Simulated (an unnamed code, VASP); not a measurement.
One calculation of Co, two programs

```
CELL_PARAMETERS angstrom
2.49304 0.00000 0.00000
-1.24652 2.15904 0.00000
0.00000 0.00000 4.03693
ATOMIC_POSITIONS crystal
Co 0.33333 0.66667 0.25000
Co 0.66667 0.33333 0.75000
```

Alike in both runs: functional PBE; k mesh 20 × 20 × 11; occupations fermi-dirac, width 0.1 eV; collinear spin.

The unnamed code relaxed the structure, and its values are those at the end. VASP's run is a single point on that final structure, the one shown.

|  | VASP | unnamed code |
| --- | --- | --- |
| version | VASP 6.6.1 | unnamed code |
| potentials or method | VASP PAW PBE potentials, release 64 (Co) | PAW with the unnamed code's default frozen-core files, scalar-relativistic |
| plane-wave cutoff (eV) | 520 | 420 |
| valence electrons in the cell | 18 | 34 |

```tsv
	VASP	unnamed code	unnamed code less VASP
pressure (GPa)	-0.7	0.0	+0.71
net moment per atom (μB)	1.60	1.61	+0.006
size of the moment on the site where the two differ most (μB)	1.62	1.68	+0.062
```

Site moments also hang on the region over which each program counts them. VASP's potentials hold 18 valence electrons a cell and the unnamed code's 34, so a difference there can come from the potentials and not from the codes.

Cost of the runs:

- unnamed code: 20 s of wall time on 3 threads of an Intel Xeon Platinum 8488C (Sapphire Rapids), started by `dft run input.yaml --threads 3 --pin off --max-ram 9216MiB --backend cpu --events-out ev --progress --plain --runs-dir out`.

Each time is that of a single run on a shared host, so it is rough. The unnamed code's time covers its whole relaxation, of 4 steps. The unnamed code was a development build.
